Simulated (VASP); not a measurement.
Here is a VASP 6.6.1 calculation.

Contents of INCAR:

```
PREC     = Accurate       # precision mode
ENCUT    = 520            # plane-wave cutoff, eV
EDIFF    = 1E-6           # SCF threshold, eV
ISMEAR   = 0              # smearing method
SIGMA    = 0.01           # smearing width, eV
LREAL    = F              # projectors in reciprocal space
LASPH    = T              # aspherical terms in the spheres
NELM     = 100            # most SCF steps
ALGO     = Normal         # electronic algorithm
ISIF     = 2              # what is computed and relaxed
LWAVE    = F              # write WAVECAR
LCHARG   = F              # write CHGCAR
GGA      = PE             # functional
NBANDS   = 11             # bands
```

Contents of KPOINTS:

```
Automatic mesh
0
Gamma
  6 6 6
```

File POSCAR:

```
BeS
1.0
    0.0220824410      2.4320456090      2.4320456090
    2.4320456090      0.0220824410      2.4320456090
    2.4320456090      2.4320456090      0.0220824410
Be S
1 1
Direct
    0.0004606679      0.0004606679      0.0004606679
    0.2495393321      0.2495393321      0.2495393321
```

Potentials or basis: VASP PAW PBE potentials, release 64 (Be, S).

The run is started by

```sh
$ cat potpaw_PBE.64/Be/POTCAR potpaw_PBE.64/S/POTCAR > POTCAR
$ mpirun -np 1 vasp_std > vasp.out
```

Q: Estimate the pressure.

A: 2.1 GPa.

Q: Estimate the band gap on the k mesh.

A: 3.06 eV, indirect (least direct gap 5.46 eV).

Q: Predict the largest force.

A: 0.004 eV/Å.

Forces in eV/Å, atoms in the order of the input:
```
Be   0.003  0.003  0.003
S   -0.003 -0.003 -0.003
```

Caveat: the cell differs from its parent crystal (epitaxial 111 strain -1.0%). A k mesh can miss the band edges.

Time and hardware: the PBE single point behind this (2 atoms in its input) took 10 s (wall time) on one MPI rank of Intel Xeon 6975P-C. The host was shared with other jobs, which can slow a run.
